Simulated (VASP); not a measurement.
# NbC (Fm-3m) in VASP: notebook, part 2 of 2

VASP 6.6.1. The steps go on from the part before.

### 5 Relaxation of cell and atoms, PBEsol

This run uses another cell than the first one, of 11.16 Å³/atom.

Input file INCAR:

```
SYSTEM = NbC
PREC     = Accurate       ! precision mode
ENCUT    = 600            ! plane-wave cutoff, eV
EDIFF    = 1E-7           ! SCF threshold, eV
ISMEAR   = 1              ! smearing method
SIGMA    = 0.1            ! smearing width, eV
LREAL    = .FALSE.        ! projectors in reciprocal space
LASPH    = .TRUE.         ! aspherical terms in the spheres
NELM     = 120            ! most SCF steps
ALGO     = Normal         ! electronic algorithm
ISIF     = 3              ! what is computed and relaxed
LWAVE    = .FALSE.        ! write WAVECAR
LCHARG   = .FALSE.        ! write CHGCAR
GGA      = PS             ! functional
IBRION   = 2              ! ionic algorithm
NSW      = 50             ! ionic steps
EDIFFG   = -0.01          ! ionic threshold
GGA_COMPAT= .FALSE.      
NELMIN   = 4
```

Input file KPOINTS:

```
regular mesh
0
G
  11 11 11
  0 0 0
```

Input file POSCAR:

```
NbC
1.0
    0.0000000000      2.2345500000      2.2345500000
    2.2345500000      0.0000000000      2.2345500000
    2.2345500000      2.2345500000      0.0000000000
Nb C
1 1
Direct
    0.0000000000      0.0000000000      0.0000000000
    0.5000000000      0.5000000000      0.5000000000
```

Potentials or basis: VASP PAW PBE potentials, release 64 (Nb_sv, C).

Started as:

```sh
> cat potpaw_PBE.64/Nb_sv/POTCAR potpaw_PBE.64/C/POTCAR > POTCAR
> mpirun -np 1 vasp_std > vasp.out
```

OUTCAR:

```text
SYSTEM = NbC
   PREC = Accurate
   ENCUT = 600
   EDIFF = 1E-7
   ISMEAR = 1
   LREAL = .FALSE.
   LASPH = .TRUE.
   NELM = 120
   ISIF = 3
   GGA = PS
   IBRION = 2
   NSW = 50
   EDIFFG = -0.01
   NELMIN = 4

 ion  position               nearest neighbor table
   1  0.000  0.000  0.000-   2 2.23   2 2.23   2 2.23   2 2.23   2 2.23   2 2.23
   2  0.500  0.500  0.500-   1 2.23   1 2.23   1 2.23   1 2.23   1 2.23   1 2.23

  LATTYP: Found a face centered cubic cell.
 ALAT       =     4.4691000000

  Lattice vectors:

 A1 = (   0.0000000000,   2.2345500000,   2.2345500000)
 A2 = (   2.2345500000,   0.0000000000,   2.2345500000)
 A3 = (   2.2345500000,   2.2345500000,   0.0000000000)

Analysis of symmetry for initial positions (statically):
=====================================================================
 Subroutine PRICEL returns:
 Original cell was already a primitive cell.

 Routine SETGRP: Setting up the symmetry group for a
 face centered cubic supercell.

 Subroutine GETGRP returns: Found 48 space group operations
 (whereof 48 operations were pure point group operations)
 out of a pool of 48 trial point group operations.

The static configuration has the point symmetry O_h .

Analysis of symmetry for dynamics (positions and initial velocities):
=====================================================================
 Subroutine PRICEL returns:
 Original cell was already a primitive cell.

 Routine SETGRP: Setting up the symmetry group for a
 face centered cubic supercell.

 Subroutine GETGRP returns: Found 48 space group operations
 (whereof 48 operations were pure point group operations)
 out of a pool of 48 trial point group operations.

The dynamic configuration has the point symmetry O_h .

 Subroutine INISYM returns: Found 48 space group operations
 (whereof 48 operations are pure point group operations),
 and found     1 'primitive' translations

----------------------------------------------------------------------------------------

                                     Primitive cell

  volume of cell :      22.3152

  direct lattice vectors                    reciprocal lattice vectors
     0.000000000  2.234550000  2.234550000    -0.223758699  0.223758699  0.223758699
     2.234550000  0.000000000  2.234550000     0.223758699 -0.223758699  0.223758699
     2.234550000  2.234550000  0.000000000     0.223758699  0.223758699 -0.223758699

  length of vectors
     3.160130916  3.160130916  3.160130916     0.387561435  0.387561435  0.387561435

  position of ions in fractional coordinates (direct lattice)
     0.000000000  0.000000000  0.000000000
     0.500000000  0.500000000  0.500000000

  ion indices of the primitive-cell ions
   primitive index   ion index
                 1           1
                 2           2

----------------------------------------------------------------------------------------

 KPOINTS: regular mesh

Automatic generation of k-mesh.
 Grid dimensions read from file:
[... 48 lines left out ...]
   number of dos      NEDOS =    301   number of ions     NIONS =      2
   total plane-waves  NPLWV =  21952
   dimension x,y,z NGX =    28 NGY =   28 NGZ =   28
   dimension x,y,z NGXF=    56 NGYF=   56 NGZF=   56
   ions per type =               1   1
   NGX,Y,Z   is equivalent  to a cutoff of  14.73, 14.73, 14.73 a.u.
   NGXF,Y,Z  is equivalent  to a cutoff of  29.46, 29.46, 29.46 a.u.
 SYSTEM =  NbC
   PREC   = accura    normal or accurate (medium, high low for compatibility)
   ISTART =      0    job   : 0-new  1-cont  2-samecut
   ICHARG =      2    charge: 1-file 2-atom 10-const
   ISPIN  =      1    spin polarized calculation?
   LNONCOLLINEAR =      F non collinear calculations
   LSORBIT =      F    spin-orbit coupling
   LASPH  =      T    aspherical Exc in radial PAW
   ENCUT  =  600.0 eV  44.10 Ry    6.64 a.u.   6.31  6.31  6.31*2*pi/ulx,y,z
   NELM   =    120;   NELMIN=  4; NELMDL= -5     # of ELM steps
   EDIFF  = 0.1E-06   stopping-criterion for ELM
   LREAL  =      F    real-space projection
   EDIFFG = -.1E-01   stopping-criterion for IOM
   NSW    =     50    number of steps for IOM
   IBRION =      2    ionic relax: 0-MD 1-quasi-New 2-CG
   NFREE  =      1    steps in history (QN), initial steepest desc. (CG)
   ISIF   =      3    stress and relaxation
   ISYM   =      2    0-nonsym 1-usesym 2-fastsym
   POTIM  = 0.5000    time-step for ionic-motion
   TEBEG  =    0.0;   TEEND  =   0.0 temperature during run
   PSTRESS=    0.0 pullay stress
   NELECT =      17.0000    total number of electrons
   NUPDOWN=      -1.0000    fix difference up-down
   EMIN   =  10.00;   EMAX   =-10.00  energy-range for DOS
   EFERMI =   0.00;   METHOD = LEGACY
   ISMEAR =     1;   SIGMA  =   0.10  broadening in eV -4-tet -1-fermi 0-gaus
   EFERMI_NEDOS =   21; number of points for ismear=-14 and -15
   IALGO  =     38    algorithm
   IMIX   =      4    mixing-type and parameters
     AMIX     =   0.40;   BMIX     =  1.00
     AMIX_MAG =   1.60;   BMIX_MAG =  1.00
  volume/ion in A,a.u.               =      11.16        75.30
  Fermi-wavevector in a.u.,A,eV,Ry     =   1.495172  2.825465 30.416346  2.235538
  Thomas-Fermi vector in A             =   2.607351
   LORBIT       =      0    0 simple, 1 ext, 2 COOP (PROOUT), +10 PAW based schemes
   GGA     = PS    functional components
   LHFCALC =     F    Hartree Fock is set to
   AEXX    =    0.0000 exact exchange contribution
   IVDW    =     0    specifies the selected vdW correction
   LEPSILON=     F    determine dielectric tensor
   LRPA    =     F    only Hartree local field effects (RPA)
 conjugate gradient relaxation of ions
 non-spin polarized calculation
 Methfessel and Paxton  Order N= 1 SIGMA  =   0.10
  energy-cutoff  :      600.00
  volume of cell :       22.32
 maximum number of plane-waves:       757
 NGX is ok and might be reduce to    28

--------------------------------------- Ionic step        1  -------------------------------------------

 number of electron      17.0000001 magnetization

 Free energy of the ion-electron system (eV)
  ---------------------------------------------------
  ext. energy  EPLUGINS =         0.00000000
  ---------------------------------------------------
  free energy    TOTEN  =       -21.85481317 eV

  energy without entropy =      -21.85625002  energy(sigma->0) =      -21.85529212

------------------------ aborting loop because EDIFF is reached ----------------------------------------

  FORCE on cell =-STRESS in cart. coord.  units (eV):
  Direction    XX          YY          ZZ          XY          YZ          ZX
  --------------------------------------------------------------------------------------
  -------------------------------------------------------------------------------------
  Total       -0.6296570     -0.6296570     -0.6296570     -0.0000000      0.0000000     -0.0000000
  in kB      -45.2079050    -45.2079050    -45.2079050     -0.0000000      0.0000000     -0.0000000
  external PRESSURE =     -45.2079050 kB  Pullay stress =       0.0000000 kB
[... 59 lines left out ...]
--------------------------------------- Ionic step        3  -------------------------------------------

 number of electron      17.0000001 magnetization

 Free energy of the ion-electron system (eV)
  ---------------------------------------------------
  ext. energy  EPLUGINS =         0.00000000
  ---------------------------------------------------
  free energy    TOTEN  =       -21.85942646 eV

  energy without entropy =      -21.86082973  energy(sigma->0) =      -21.85989422

 E-fermi :  12.8049     XC(G=0): -13.3027

 val. band max:       12.7855797430   @ k =  -0.1818   0.2727   0.0909
 cond. band min:      12.9022713350   @ k =   0.3636   0.0909   0.0000
 fundamental gap:      0.1166915920
 Fermi energy:        12.8049104289

 k-point     1 :       0.0000    0.0000    0.0000
  band No.  band energies     occupation
      1     -42.9325      2.00000
      2     -18.6568      2.00000
      3     -18.6568      2.00000
      4     -18.6568      2.00000
      5      -0.8292      2.00000
      6      11.3202      2.00000
      7      11.3202      2.00000
      8      11.3202      2.00000
      9      12.4623      2.00001
     10      12.4623      2.00001
     11      12.4623      2.00001
     12      13.0383     -0.00471
[... 331 lines left out ...]
 k-point    24 :      -0.1818    0.1818    0.0000
  band No.  band energies     occupation
      1     -42.8557      2.00000
      2     -19.1565      2.00000
      3     -18.8540      2.00000
      4     -18.6926      2.00000
      5       1.0428      2.00000
      6       7.3178      2.00000
      7       8.2857      2.00000
      8       8.7791      2.00000
      9      12.5335      2.00084
     10      14.4558     -0.00000
     11      14.7701     -0.00000
     12      16.3350      0.00000

 [... further k-points ...]
[... 5 lines left out ...]
  --------------------------------------------------------------------------------------
  -------------------------------------------------------------------------------------
  Total       -0.0062109     -0.0062109     -0.0062109     -0.0000000      0.0000000      0.0000000
  in kB       -0.4524051     -0.4524051     -0.4524051     -0.0000000      0.0000000      0.0000000
  external PRESSURE =      -0.4524051 kB  Pullay stress =       0.0000000 kB
[... 17 lines left out ...]
  FREE ENERGIE OF THE ION-ELECTRON SYSTEM (eV)
  ---------------------------------------------------
  free  energy   TOTEN  =       -21.8594264626 eV

  energy  without entropy=      -21.8608297346  energy(sigma->0) =      -21.85989422

 reached required accuracy - stopping structural energy minimisation
```

Wall time 2.1 min (1 thread of Intel Xeon 8259CL, shared host); peak memory 0.18 GiB.

What came out:

```yaml
Free_energy: -21.8594 eV
Relaxed_volume: 11.00 Å³/atom
Relaxed_cell: a = 3.145 Å, b = 3.145 Å, c = 3.145 Å, α = 60.00°, β = 60.00°, γ = 60.00°
Space_group_after_relaxing_to_0.1_Å: Fm-3m (No. 225)
Energy_gained_by_relaxing: 2.3 meV/atom
Ionic_steps: 3
Pressure_after_relaxing: 0.0 GPa
Band_gap_on_the_k_mesh: zero (an odd number of electrons rules out a gap without spin polarisation)
```

The path:
```csv
step,energy change (eV),largest force (eV/Å),pressure (GPa),volume (Å³)
1,0.0000,0.0000,-4.52,22.32
2,0.0175,0.0000,10.74,21.31
3,-0.0046,0.0000,-0.05,22.00
```

Final structure:
```
CELL_PARAMETERS angstrom
0.00000 2.22384 2.22384
2.22384 0.00000 2.22384
2.22384 2.22384 0.00000
ATOMIC_POSITIONS crystal
Nb 0.00000 0.00000 0.00000
C 0.50000 0.50000 0.50000
```

Caveat: the PAW data sets were made with another functional, which shifts forces and pressure a little; an odd number of electrons without spin polarisation forces a metal; a magnetic or distorted state may lie lower.

### 6 Relaxation of cell and atoms, LDA

This run uses another cell than the first one, of 11.16 Å³/atom.

Input file INCAR:

```
SYSTEM = NbC
  ALGO = Normal
  EDIFF = 1E-7
  EDIFFG = -0.01
  ENCUT = 600
  GGA = CA
  GGA_COMPAT = .FALSE.
  IBRION = 2
  ISIF = 3
  ISMEAR = 1
  LASPH = .TRUE.
  LCHARG = .FALSE.
  LREAL = .FALSE.
  LWAVE = .FALSE.
  NELM = 120
  NELMIN = 4
  NSW = 50
  PREC = Accurate
  SIGMA = 0.1
```

Input file KPOINTS:

```
k-points
0
G
  11 11 11
  0 0 0
```

POSCAR is that of step 5.

Potentials or basis: VASP PAW LDA potentials, release 64 (Nb_sv, C).

Started as:

```sh
> cat potpaw_LDA.64/Nb_sv/POTCAR potpaw_LDA.64/C/POTCAR > POTCAR
> mpirun -np 1 vasp_std > vasp.out
```

OUTCAR:

```text
SYSTEM = NbC
   EDIFF = 1E-7
   EDIFFG = -0.01
   ENCUT = 600
   GGA = CA
   IBRION = 2
   ISIF = 3
   ISMEAR = 1
   LASPH = .TRUE.
   LREAL = .FALSE.
   NELM = 120
   NELMIN = 4
   NSW = 50
   PREC = Accurate

 ion  position               nearest neighbor table
   1  0.000  0.000  0.000-   2 2.23   2 2.23   2 2.23   2 2.23   2 2.23   2 2.23
   2  0.500  0.500  0.500-   1 2.23   1 2.23   1 2.23   1 2.23   1 2.23   1 2.23

  LATTYP: Found a face centered cubic cell.
 ALAT       =     4.4691000000

  Lattice vectors:

 A1 = (   0.0000000000,   2.2345500000,   2.2345500000)
 A2 = (   2.2345500000,   0.0000000000,   2.2345500000)
 A3 = (   2.2345500000,   2.2345500000,   0.0000000000)

Analysis of symmetry for initial positions (statically):
=====================================================================
[... 305 lines left out ...]
      5      -0.5834      2.00000
      6      11.4701      2.00000
      7      11.4701      2.00000
      8      11.4701      2.00000
      9      12.6189      2.00001
     10      12.6189      2.00001
     11      12.6189      2.00001
     12      13.2286     -0.00184
[... 331 lines left out ...]
 k-point    24 :      -0.1818    0.1818    0.0000
  band No.  band energies     occupation
      1     -42.4349      2.00000
      2     -18.8966      2.00000
      3     -18.5775      2.00000
      4     -18.4065      2.00000
      5       1.3265      2.00000
      6       7.4638      2.00000
      7       8.4074      2.00000
      8       8.9275      2.00000
      9      12.7000      2.00076
     10      14.6633     -0.00000
     11      14.9494     -0.00000
     12      16.6022      0.00000

 [... further k-points ...]

------------------------ aborting loop because EDIFF is reached ----------------------------------------

  FORCE on cell =-STRESS in cart. coord.  units (eV):
  Direction    XX          YY          ZZ          XY          YZ          ZX
  --------------------------------------------------------------------------------------
  -------------------------------------------------------------------------------------
  Total       -0.0019535     -0.0019535     -0.0019535      0.0000000     -0.0000000      0.0000000
  in kB       -0.1443321     -0.1443321     -0.1443321      0.0000000     -0.0000000      0.0000000
  external PRESSURE =      -0.1443321 kB  Pullay stress =       0.0000000 kB
[... 17 lines left out ...]
  FREE ENERGIE OF THE ION-ELECTRON SYSTEM (eV)
  ---------------------------------------------------
  free  energy   TOTEN  =       -22.6456192767 eV

  energy  without entropy=      -22.6469976517  energy(sigma->0) =      -22.64607874

 reached required accuracy - stopping structural energy minimisation
```

OSZICAR:

```text
N       E                     dE             d eps       ncg     rms          rms(c)
DAV:   1     0.175480119828E+03    0.17548E+03   -0.99264E+03  1344   0.159E+03
DAV:   2    -0.144999709157E+02   -0.18998E+03   -0.18088E+03  1548   0.559E+02
[... 39 lines left out ...]
DAV:   1    -0.226456647679E+02   -0.55002E-04   -0.16941E-03  1424   0.731E-01    0.583E-02
DAV:   2    -0.226456259043E+02    0.38864E-04   -0.14426E-04  1768   0.198E-01    0.201E-02
DAV:   3    -0.226456177913E+02    0.81130E-05   -0.33926E-05  2464   0.684E-02    0.754E-03
DAV:   4    -0.226456184800E+02   -0.68879E-06   -0.22665E-06  2064   0.121E-02    0.452E-03
DAV:   5    -0.226456191648E+02   -0.68472E-06   -0.21944E-06  2360   0.140E-02    0.388E-03
DAV:   6    -0.226456192946E+02   -0.12985E-06   -0.16245E-07  1224   0.432E-03    0.154E-03
DAV:   7    -0.226456192767E+02    0.17948E-07   -0.74907E-08   736   0.373E-03
   4 F= -.22645619E+02 E0= -.22646079E+02  d E =-.181057E-01
```

CONTCAR:

```text
NbC
   1.00000000000000
     0.0000000000000000    2.2133263521719737    2.2133263521719737
     2.2133263521719737   -0.0000000000000000    2.2133263521719737
     2.2133263521719737    2.2133263521719737    0.0000000000000000
  Nb              C
     1     1
Direct
     1.0000000000000000    0.0000000000000000    0.0000000000000000
     0.5000000000000000    0.5000000000000000    0.5000000000000000

  0.00000000E+00  0.00000000E+00  0.00000000E+00
  0.00000000E+00  0.00000000E+00  0.00000000E+00
```

Wall time 2.3 min (1 thread of Intel Xeon 8259CL, shared host); peak memory 0.16 GiB.

What came out:

```yaml
Free_energy: -22.6456 eV
Relaxed_volume: 10.84 Å³/atom
Relaxed_cell: a = 3.130 Å, b = 3.130 Å, c = 3.130 Å, α = 60.00°, β = 60.00°, γ = 60.00°
Space_group_after_relaxing_to_0.1_Å: Fm-3m (No. 225)
Energy_gained_by_relaxing: 9.1 meV/atom
Ionic_steps: 4
Pressure_after_relaxing: 0.0 GPa
Band_gap_on_the_k_mesh: zero (an odd number of electrons rules out a gap without spin polarisation)
```

Step by step:
```tsv
step	energy change (eV)	largest force (eV/Å)	pressure (GPa)	volume (Å³)
1	0.0000	0.0000	-8.98	22.32
2	0.0763	0.0000	24.03	20.36
3	-0.0181	0.0000	-0.23	21.70
4	-0.0181	0.0000	-0.01	21.69
```

Final structure:
```xyz
2
Lattice="0.0000 2.2133 2.2133 2.2133 0.0000 2.2133 2.2133 2.2133 0.0000" Properties=species:S:1:pos:R:3 pbc="T T T"
Nb    0.0000    2.2133    2.2133
C     2.2133    2.2133    2.2133
```

Caveat: an odd number of electrons without spin polarisation forces a metal; a magnetic or distorted state may lie lower. Zero-point motion and thermal expansion aren't in these numbers.

### 7 Relaxation of cell and atoms, revPBE+D3(BJ)

This run uses another cell than the first one, of 11.16 Å³/atom.

Input file INCAR:

```
SYSTEM = NbC
PREC = Accurate ; ENCUT = 600
EDIFF = 1E-7 ; ISMEAR = 1
SIGMA = 0.1 ; LREAL = .False.
LASPH = .True. ; NELM = 120
ALGO = Normal ; ISIF = 3
LWAVE = .False. ; LCHARG = .False.
GGA = RE ; IVDW = 12
IBRION = 2 ; NSW = 50
EDIFFG = -0.01 ; GGA_COMPAT = .False.
NELMIN = 4
```

Input file KPOINTS:

```
Automatic mesh
0
Gamma
  11 11 11
  0 0 0
```

POSCAR is that of step 6.

Potentials or basis: VASP PAW PBE potentials, release 64 (Nb_sv, C).

Started as:

```sh
> cat potpaw_PBE.64/Nb_sv/POTCAR potpaw_PBE.64/C/POTCAR > POTCAR
> mpirun -np 1 vasp_std > vasp.out
```

Run time: 2.6 min. Hardware: 1 thread of Intel Xeon 8259CL, shared host; peak memory 0.19 GiB.

The run converged. Its results:

| Item | Value |
| --- | --- |
| Free energy | -21.5951 eV |
| Relaxed volume | 10.84 Å³/atom |
| Relaxed cell | a = 3.130 Å, b = 3.130 Å, c = 3.130 Å, α = 60.00°, β = 60.00°, γ = 60.00° |
| Space group after relaxing (to 0.1 Å) | Fm-3m (No. 225) |
| Energy gained by relaxing | 8.7 meV/atom |
| Ionic steps | 4 |
| Pressure after relaxing | 0.0 GPa |
| Band gap on the k mesh | zero (an odd number of electrons rules out a gap without spin polarisation) |
| Dispersion energy per atom | -0.956 eV |

Step by step:
```csv
step,energy change (eV),largest force (eV/Å),pressure (GPa),volume (Å³)
1,0.0000,0.0000,-8.66,22.32
2,0.0647,0.0000,21.96,20.42
3,-0.0174,0.0000,-0.18,21.70
4,-0.0174,0.0000,0.00,21.69
```

Final structure:
```yaml
crystal:
  lattice:
    - [0.00000, 2.21340, 2.21340]
    - [2.21340, 0.00000, 2.21340]
    - [2.21340, 2.21340, 0.00000]
  atoms:
    - { symbol: Nb, position: [0.00000, 0.00000, 0.00000] }
    - { symbol: C, position: [0.50000, 0.50000, 0.50000] }
```

Levels at points of the mesh, in eV from the Fermi level:
```
           k point  band 5  band 6  band 7  band 8  band 9  band 10  band 11  band 12
(0.00, 0.00, 0.00)  -13.78   -1.49   -1.49   -1.49   -0.39    -0.39    -0.39     0.23
```

Caveat: the PAW data sets were made with another functional, which shifts forces and pressure a little; an odd number of electrons without spin polarisation forces a metal; a magnetic or distorted state may lie lower.

### 8 The runs side by side

| task | level | potentials or basis | cell | gap on the mesh (eV) | pressure (GPa) | relaxed volume (Å³/atom) |
| --- | --- | --- | --- | --- | --- | --- |
| single point | LDA | VASP PAW LDA potentials, release 64 (Nb_sv, C) | a = 3.130 Å, angles 60.0°, 2 atoms | none | -0.1 | - |
| single point | revPBE+D3(BJ) | VASP PAW PBE potentials, release 64 (Nb_sv, C) | a = 3.133 Å, angles 60.0°, 2 atoms | none | -0.7 | - |
| single point | PBEsol | VASP PAW PBE potentials, release 64 (Nb_sv, C) | a = 3.147 Å, angles 60.0°, 2 atoms | none | -0.5 | - |
| relaxation of cell and atoms | PBEsol | VASP PAW PBE potentials, release 64 (Nb_sv, C) | relaxed from a = 3.160 Å, angles 60.0°, 2 atoms | none | 0.0 | 11.00 |
| relaxation of cell and atoms | LDA | VASP PAW LDA potentials, release 64 (Nb_sv, C) | relaxed from a = 3.160 Å, angles 60.0°, 2 atoms | none | 0.0 | 10.84 |
| relaxation of cell and atoms | revPBE+D3(BJ) | VASP PAW PBE potentials, release 64 (Nb_sv, C) | relaxed from a = 3.160 Å, angles 60.0°, 2 atoms | none | 0.0 | 10.84 |

Alike in all rows: no spin polarisation; k mesh 11 × 11 × 11; cutoff (eV) 600; smearing methfessel-paxton 0.1 eV.

Caveats: an odd number of electrons without spin polarisation forces a metal; a magnetic or distorted state may lie lower; the PAW data sets were made with another functional, which shifts forces and pressure a little (at least some runs).

Total energies depend on the potentials used, so only differences within one code and one set of settings carry meaning.

The gap in the log of VASP goes by the Fermi energy; the results here count the filled bands.